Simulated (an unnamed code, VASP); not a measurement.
## Be6N in VASP and in the unnamed code

```
CELL_PARAMETERS angstrom
3.88827 0.00000 0.00000
0.00000 3.88827 0.00000
0.00000 0.00000 4.32580
ATOMIC_POSITIONS crystal
Be 0.21226 0.50000 0.12453
Be 0.78774 0.50000 0.12453
Be 0.50000 0.21226 0.12453
Be 0.50000 0.78774 0.12453
Be 0.50000 0.00000 0.43079
Be 0.00000 0.50000 0.43079
N 0.00000 0.00000 0.88547
```

Alike in both runs: task relaxation of cell and atoms; functional PBE; k mesh 4 × 4 × 4; occupations gaussian, width 0.1 eV; no spin polarisation.

|  | VASP | unnamed code |
| --- | --- | --- |
| version | VASP 6.6.1 | unnamed code |
| potentials or method | VASP PAW PBE potentials, release 64 (Be, N) | scalar-relativistic, plane waves, PAW |
| plane-wave cutoff (eV) | 600 | 420 |
| valence electrons in the cell | 17 | 17 |

|  | VASP | unnamed code | unnamed code less VASP |
| --- | --- | --- | --- |
| gap on the k mesh at the Fermi level, each at its own relaxed structure (eV) | none | none | - |
| relaxed volume (Å³/atom) | 11.64 | 11.69 | +0.046 |
| relaxed length of the cell vector where the two differ most in proportion (Å) | 4.551 | 4.566 | +0.0146 |

A gap of «none» marks a metal or a gap that the smearing closes.

The k mesh is coarse, so the values compare programs but aren't converged. Noted on VASP's run: the volume moved by over 15 %.

Cost of the runs:

|  | VASP | unnamed code |
| --- | --- | --- |
| wall time | not given | 18 s |
| run on | 1 core | 1 thread |
| processor | Intel Xeon 6975P-C (Granite Rapids) | Intel Xeon at 2.6 GHz (Ice Lake) |
| launch command | `mpirun -np 1 vasp_std > vasp.out` | `dft run input.yaml --threads 1 --pin off --max-ram 2560MiB --backend cpu --events-out ev --progress --plain --runs-dir out` |

Each run was timed once on a host shared with other jobs, which can slow it. The unnamed code's time covers its whole relaxation, of 11 steps. The unnamed code was a development build. These times show the scale of the cost.
